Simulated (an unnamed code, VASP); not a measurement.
One calculation of YN, two programs

```
CELL_PARAMETERS angstrom
0.00000 2.64799 2.64799
2.64799 0.00000 2.64799
2.64799 2.64799 0.00000
ATOMIC_POSITIONS crystal
Y 0.00000 0.00000 0.00000
N 0.75000 0.75000 0.75000
```

Alike in both runs: task single point; functional PBE; k mesh 6 × 6 × 6; occupations gaussian, width 0.1 eV; collinear spin.

```csv
,VASP,unnamed code
version,VASP 6.6.1,unnamed code
potentials or method,"VASP PAW PBE potentials, release 64 (Y_sv, N), cutoff 600 eV","scalar-relativistic, plane waves, PAW"
valence electrons in the cell,16,16
```

```csv
,VASP,unnamed code,unnamed code less VASP
gap on the k mesh at the Fermi level (eV),2.03,2.04,+0.014
least direct gap on the mesh (eV),2.23,2.23,+0.003
pressure (GPa),-1.3,-1.1,+0.21
net moment per atom (μB),0.00,0.00,0.000
```

The unnamed code's warnings: no starting moments, stress scf threshold loose.

Cost of the runs:

|  | VASP | unnamed code |
| --- | --- | --- |
| wall time | not given | 2 s |
| run on | 1 core | 1 thread |
| processor | AMD EPYC 7R43 (Zen 3) | not recorded |
| launch command | `mpirun -np 1 vasp_std > vasp.out` | `dft run input.yaml --threads 1 --pin off --max-ram 1331MiB --backend cpu --events-out ev --progress --plain --runs-dir out` |

Each run was timed once on a shared host, so it is rough. A run may also have computed things that aren't shown. The unnamed code was a development build. These times show the scale of the cost.
